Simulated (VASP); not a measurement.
# BeS (P6_3/mmc) in VASP: further runs, part 2 of 2

VASP 6.6.1. Earlier steps stand in the parts before.

### 4 G0W0 quasiparticle levels, PBE

File POSCAR:

```
BeS
1.0
    3.3002359550      0.0000000000      0.0000000000
   -1.6501179775      2.8580881755      0.0000000000
    0.0000000000      0.0000000000      5.2552221164
Be S
2 2
Direct
    0.0000000000      0.0000000000      0.0000000000
    0.0000000000      0.0000000000      0.5000000000
    0.3333333333      0.6666666667      0.2500000000
    0.6666666667      0.3333333333      0.7500000000
```

File INCAR.step1:

```
PREC = Accurate
ENCUT = 500
EDIFF = 1E-8
ISMEAR = 0
SIGMA = 0.01
LREAL = F
LASPH = T
NELM = 60
ALGO = Normal
LWAVE = T
LCHARG = F
GGA = PE
```

File INCAR.step2:

```
PREC = Accurate
ENCUT = 500
EDIFF = 1E-8
ISMEAR = 0
SIGMA = 0.01
LREAL = F
LASPH = T
NELM = 1
ALGO = Exact
LWAVE = T
LCHARG = F
GGA = PE
NBANDS = 73
LOPTICS = T
ISTART = 1
```

File INCAR.step3:

```
PREC = Accurate
ENCUT = 500
EDIFF = 1E-8
ISMEAR = 0
SIGMA = 0.01
LREAL = F
LASPH = T
ALGO = EVGW0
LWAVE = F
LCHARG = F
GGA = PE
NELMGW = 1
NBANDS = 73
ENCUTGW = 150.0
NOMEGA = 48
PRECFOCK = Fast
ISTART = 1
NBANDSGW = 16
```

File KPOINTS:

```
regular mesh
0
Gamma
  9 9 4
```

Potentials or basis: VASP PAW PBE potentials, release 64 (Be_GW, S_GW).

The run is started by

```
$ cat potpaw_PBE.64/Be_GW/POTCAR potpaw_PBE.64/S_GW/POTCAR > POTCAR
$ cp INCAR.step1 INCAR
$ mpirun -np 1 vasp_std > vasp.out
$ cp INCAR.step2 INCAR
$ mpirun -np 1 vasp_std > vasp.out
$ cp INCAR.step3 INCAR
$ mpirun -np 1 vasp_std > vasp.out
```

OUTCAR:

```text
PREC = Accurate
   ENCUT = 500
   EDIFF = 1E-8
   ISMEAR = 0
   LREAL = F
   LASPH = T
   GGA = PE
   NELMGW = 1
   ENCUTGW = 150.0
   PRECFOCK = Fast
   ISTART = 1

 ion  position               nearest neighbor table
   1  0.000  0.000  0.000-   3 2.31   4 2.31   3 2.31   4 2.31   4 2.31   3 2.31
   2  0.000  0.000  0.500-   3 2.31   4 2.31   3 2.31   4 2.31   4 2.31   3 2.31
   3  0.333  0.667  0.250-   1 2.31   2 2.31   1 2.31   2 2.31   1 2.31   2 2.31
   4  0.667  0.333  0.750-   1 2.31   2 2.31   1 2.31   2 2.31   1 2.31   2 2.31

  LATTYP: Found a hexagonal cell.
 ALAT       =     3.3002359550
 C/A-ratio  =     1.5923776930

  Lattice vectors:

 A1 = (   3.3002359550,   0.0000000000,   0.0000000000)
 A2 = (  -1.6501179775,   2.8580881755,   0.0000000000)
 A3 = (   0.0000000000,   0.0000000000,   5.2552221164)

Analysis of symmetry for initial positions (statically):
=====================================================================
 Subroutine PRICEL returns:
 Original cell was already a primitive cell.

 Routine SETGRP: Setting up the symmetry group for a
 hexagonal supercell.

 Subroutine GETGRP returns: Found 24 space group operations
 (whereof 12 operations were pure point group operations)
 out of a pool of 24 trial point group operations.

The static configuration has the point symmetry D_3d.
 The point group associated with its full space group is D_6h.

Analysis of symmetry for dynamics (positions and initial velocities):
=====================================================================
 Subroutine PRICEL returns:
 Original cell was already a primitive cell.

 Routine SETGRP: Setting up the symmetry group for a
[... 105 lines left out ...]
   ISPIN  =      1    spin polarized calculation?
   LNONCOLLINEAR =      F non collinear calculations
   LSORBIT =      F    spin-orbit coupling
   LASPH  =      T    aspherical Exc in radial PAW
   ENCUT  =  500.0 eV  36.75 Ry    6.06 a.u.   6.02  6.02  9.58*2*pi/ulx,y,z
   NELM   =     60;   NELMIN=  2; NELMDL=  0     # of ELM steps
   EDIFF  = 0.1E-07   stopping-criterion for ELM
   LREAL  =      F    real-space projection
   EDIFFG = 0.1E-06   stopping-criterion for IOM
   NSW    =      0    number of steps for IOM
   IBRION =     -1    ionic relax: 0-MD 1-quasi-New 2-CG
   NFREE  =      0    steps in history (QN), initial steepest desc. (CG)
   ISIF   =      0    stress and relaxation
   ISYM   =      3    0-nonsym 1-usesym 2-fastsym
   POTIM  = 0.5000    time-step for ionic-motion
   TEBEG  =    0.0;   TEEND  =   0.0 temperature during run
   PSTRESS=    0.0 pullay stress
   NELECT =      16.0000    total number of electrons
   NUPDOWN=      -1.0000    fix difference up-down
   EMIN   =  10.00;   EMAX   =-10.00  energy-range for DOS
   EFERMI =   0.00;   METHOD = LEGACY
   ISMEAR =     0;   SIGMA  =   0.01  broadening in eV -4-tet -1-fermi 0-gaus
   EFERMI_NEDOS =   21; number of points for ismear=-14 and -15
   IALGO  =     38    algorithm
   IMIX   =      4    mixing-type and parameters
     AMIX     =   0.40;   BMIX     =  1.00
     AMIX_MAG =   1.60;   BMIX_MAG =  1.00
  volume/ion in A,a.u.               =      12.39        83.63
  Fermi-wavevector in a.u.,A,eV,Ry     =   1.122994  2.122152 17.158531  1.261116
  Thomas-Fermi vector in A             =   2.259658
   LORBIT       =      0    0 simple, 1 ext, 2 COOP (PROOUT), +10 PAW based schemes
   GGA     = PE    functional components
   LHFCALC =     T    Hartree Fock is set to
   PRECFOCK=fast      Normal, Fast or Accurate (Low or Medium for compatibility)
   ENCUT4O =  -1.0   cutoff for four orbital integrals eV
   NKREDX  =     1    reduce k-point grid by
   NKREDY  =     1    reduce k-point grid by
   NKREDZ  =     1    reduce k-point grid by
   AEXX    =    1.0000 exact exchange contribution
   HFSCREEN=    0.0000 screening length (either q_TF or 0.3 A-1)
   HFSCREENC=   0.0000 screening length for correlation (either q_TF or 0.3 A-1)
   ENCUTFOCK=  -1.0 apply spherical cutoff to Coloumb kernel
   IVDW    =     0    specifies the selected vdW correction
   LEPSILON=     F    determine dielectric tensor
   LRPA    =     F    only Hartree local field effects (RPA)
   LRPAFORCE           =     F    calculate RPA forces
   ENCUTGW             = 150.0    cutoff for response function in eV
   ENCUTGWSOFT         = 120.0    soft cutoff for Coulomb kernel in GW response function in eV
   ENCUTLF             =  -1.0    cutoff for local field effects
   NELMGW              =     1    number of iterations in solving QP/BSE equation
   NELMHF              =     1    number of iterations in the inner HF iteration
   NKREDLFX            =     1    NKREDLFY  =   1   NKREDLFZ  =   1
 non-spin polarized calculation
 Gauss-broadening in eV      SIGMA  =   0.01
  energy-cutoff  :      500.00
  volume of cell :       49.57
 maximum number of plane-waves:      1284
  NGX = 14; NGY = 14; NGZ = 24
   NGX = 13   NGY = 13   NGZ = 19
 maximum number of plane-waves:       214
 NGX is ok and might be reduce to    14

 QP shifts <psi_nk| G(iteration)W_0 |psi_nk>: iteration 1
 for sc-GW calculations column KS-energies equals QP-energies in previous step
 and V_xc(KS)=  KS-energies - (<T + V_ion + V_H > + <T+V_H+V_ion>^1  + <V_x>^1)

 k-point   1 :       0.0000    0.0000    0.0000
  band No.  KS-energies  QP-energies   sigma(KS)   V_xc(KS)     V^pw_x(r,r')   Z            occupation Imag(sigma)

      1      -8.9515      -9.4345     -13.3840     -12.6703     -21.3516       0.6767       2.0000       1.5423
      2      -6.5926      -6.9707     -14.0153     -13.4847     -21.2909       0.7124       2.0000       1.2181
      3      -0.9436      -1.5362     -12.2974     -11.4707     -16.7589       0.7168       2.0000       0.3839
      4       5.4744       5.1251     -13.6527     -13.2003     -15.6804       0.7723       2.0000       0.0630
      5       5.4744       5.1251     -13.6527     -13.2003     -15.6804       0.7723       2.0000       0.0630
      6       5.5109       5.1834     -14.0319     -13.6081     -16.0095       0.7726       2.0000       0.0604
[... 456 lines left out ...]
      3      -0.3547      -0.9701     -12.4352     -11.5839     -16.5270       0.7229       2.0000       0.2897
      4       0.7617       0.2245     -12.4749     -11.7392     -16.1080       0.7302       2.0000       0.2167
      5       0.7617       0.2245     -12.4749     -11.7392     -16.1080       0.7302       2.0000       0.2167
      6       0.9713       0.4160     -12.5632     -11.8089     -15.9959       0.7362       2.0000       0.1845
[... 8 lines left out ...]
     15      16.0796      16.7144      -9.8975     -10.7179      -4.6033       0.7738       0.0000      -0.2521
     16      16.0796      16.7144      -9.8975     -10.7179      -4.6033       0.7738       0.0000      -0.2521

 [... further k-points ...]
```

OUTCAR.step2:

```text
PREC = Accurate
   ENCUT = 500
   EDIFF = 1E-8
   ISMEAR = 0
   LREAL = F
[... 1119 lines left out ...]
     0.00000     9.54284     9.54284    10.19064     0.00000    -0.00000     0.00000
     0.88873     9.76360     9.76360    10.44931     0.00000    -0.00000     0.00000
     1.77746    10.52995    10.52995    11.35172     0.00000    -0.00000     0.00000
     2.66619    12.29984    12.29984    13.44554     0.00000    -0.00000     0.00000
     3.55491    17.76616    17.76616    19.46731     0.00000    -0.00000     0.00000
     4.44364    14.17036    14.17036    17.47863     0.00000    -0.00000    -0.00000
[... 92 lines left out ...]
    87.09540     0.94569     0.94569     0.94603    -0.00000     0.00000    -0.00000
    87.98413     0.94683     0.94683     0.94716    -0.00000     0.00000    -0.00000
```

It took 80 min on 1 thread of Intel Xeon 8259CL, shared host; peak memory 1.3 GiB.

What came out:

```yaml
Quasiparticle_gap: 2.16 eV
Least_direct_quasiparticle_gap: 4.35 eV
Band_gap_of_the_starting_levels_on_the_mesh: 1.46 eV
Least_direct_gap_of_the_starting_levels_on_the_mesh: 3.45 eV
```

Caveat: bands, screening cutoff and mesh are small and nothing is extrapolated, so the quasiparticle values aren't converged.
